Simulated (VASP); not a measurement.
Wanted: the native input for a VASP 6.6.1 run.

```
Task                   : single point
Functional             : r2SCAN
Potentials or basis    : VASP PAW PBE potentials, release 64 (H)
Cutoff                 : 550 eV
k mesh                 : 10 × 10 × 10
Occupations            : gaussian, width 0.01 eV
Spin                   : no spin polarisation
Dipole correction      : no
Further INCAR settings : ALGO = Normal; EDIFF = 1e-06; NBANDS = 8
```

Crystal: H.

```
H
1.0
    -1.81821    1.81821    2.32873
     1.81821   -1.81821    2.32873
     1.81821    1.81821   -2.32873
H
2
Direct
  0.92037 0.92037 0.00000
  0.07963 0.07963 0.00000
```

One way to write it, as run:

POSCAR

```
H
1.0
   -1.8182064009      1.8182064009      2.3287342460
    1.8182064009     -1.8182064009      2.3287342460
    1.8182064009      1.8182064009     -2.3287342460
H
2
Direct
    0.9203694197      0.9203694197      0.0000000000
    0.0796305803      0.0796305803      0.0000000000
```

INCAR.step1

```
  PREC = Accurate
  ENCUT = 550
  ISMEAR = 0
  SIGMA = 0.01
  LREAL = False
  LASPH = True
  NELM = 120
  NBANDS = 8
  GGA = PE
  ALGO = Normal
  EDIFF = 1E-5
  LWAVE = True
  LCHARG = False
  GGA_COMPAT = False
```

INCAR.step2

```
  PREC = Accurate
  ENCUT = 550
  EDIFF = 1E-6
  ISMEAR = 0
  SIGMA = 0.01
  LREAL = False
  LASPH = True
  NELM = 120
  ALGO = Normal
  ISIF = 2
  LWAVE = False
  LCHARG = False
  METAGGA = R2SCAN
  LMIXTAU = True
  NBANDS = 8
  ISTART = 1
  GGA_COMPAT = False
```

KPOINTS

```
Automatic mesh
0
Gamma
  10 10 10
```

Potentials or basis: VASP PAW PBE potentials, release 64 (H).

Launch:

```sh
$ cat potpaw_PBE.64/H/POTCAR > POTCAR
$ cp INCAR.step1 INCAR
$ mpirun -np 1 vasp_std > vasp.out
$ cp INCAR.step2 INCAR
$ mpirun -np 1 vasp_std > vasp.out
```

Results of the run:

```yaml
Pressure: -0.1 GPa
Largest_force: 0.006 eV/Å
Band_gap_on_the_k_mesh: 10.28 eV (least direct gap 10.74 eV)
```

Caveat: the PAW data sets were made with another functional, which shifts forces and pressure a little.

It took 100 s on 1 thread of Intel Xeon 8481C, with other jobs on the host, peak memory 0.16 GiB.
